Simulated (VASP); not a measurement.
## Bi: single point with PBEsol

Bi:

```
Bi
1.0
    -1.91670    1.91670    1.91670
     1.91670   -1.91670    1.91670
     1.91670    1.91670   -1.91670
Bi
1
Direct
  0.00000 0.00000 0.00000
```

This isn't the form of Bi at room conditions, which is rhombohedral.

```
Program             : VASP 6.6.1
Task                : single point
Functional          : PBEsol
Potentials or basis : VASP PAW PBE potentials, release 64 (Bi_d)
Cutoff              : 500 eV
k mesh              : 16 × 16 × 16
Occupations         : methfessel-paxton, width 0.2 eV
Spin                : no spin polarisation
```

* Pressure: 4.2 GPa
* Band gap on the k mesh: zero (an odd number of electrons rules out a gap without spin polarisation)

Levels at points of the mesh, in eV from the Fermi level:
| k point | band 3 | band 4 | band 5 | band 6 | band 7 | band 8 | band 9 | band 10 | band 11 | band 12 |
| --- | --- | --- | --- | --- | --- | --- | --- | --- | --- | --- |
| (0.00, 0.00, 0.00) | -23.03 | -22.85 | -22.85 | -14.26 | 5.89 | 5.89 | 5.89 | 10.49 | 10.50 | 10.50 |
| (0.50, 0.00, 0.00) | -22.86 | -22.86 | -22.74 | -10.61 | -5.68 | 1.78 | 3.73 | 6.36 | 7.86 | 13.02 |
| (0.50, 0.50, 0.50) | -22.76 | -22.76 | -22.76 | -8.02 | -2.03 | -2.03 | -2.03 | 3.44 | 3.44 | 15.67 |

Wall time 15 s on 1 thread of Intel Xeon 8481C, with other jobs on the host, peak memory 0.17 GiB.

Caveat: the cell stands under pressure; the PAW data sets were made with another functional, which shifts forces and pressure a little; spin-orbit coupling is left out, which moves the levels of the heavy elements.
